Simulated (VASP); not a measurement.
Here is a VASP 6.6.1 calculation.

The input INCAR:

```
SYSTEM = Co
  PREC = Accurate
  ENCUT = 520
  EDIFF = 1E-6
  ISMEAR = -1
  SIGMA = 0.1
  LREAL = .False.
  LASPH = .True.
  NELM = 100
  ALGO = Normal
  ISIF = 2
  LWAVE = .False.
  LCHARG = .True.
  GGA = RP
  LELF = .True.
  LVHAR = .True.
  NBANDS = 20
```

The input KPOINTS:

```
regular mesh
0
Gamma
  12 12 17
  0 0 0
```

POSCAR

```
Co
1.0
    3.9408576060      0.0000000000      0.0000000000
   -1.9704288030      3.4128827994      0.0000000000
    0.0000000000      0.0000000000      2.4167129758
Co
3
Direct
    0.0000000000      0.0000000000      0.0000000000
    0.3333333333      0.6666666667      0.5000000000
    0.6666666667      0.3333333333      0.5000000000
```

Potentials or basis: VASP PAW PBE potentials, release 64 (Co).

The run is started by

```console
$ cat potpaw_PBE.64/Co/POTCAR > POTCAR
$ mpirun -np 1 vasp_std > vasp.out
```

(1) Estimate the pressure.

## Answers

(1) -0.3 GPa.

Caveat: the PAW data sets were made with another functional, which shifts forces and pressure a little; the run has no spin polarisation.

Time and hardware: the RPBE single point behind this (3 atoms in its input) took 46 s of wall time on one MPI rank of Intel Xeon 6975P-C (Granite Rapids). The host was shared with other jobs, which can slow a run.
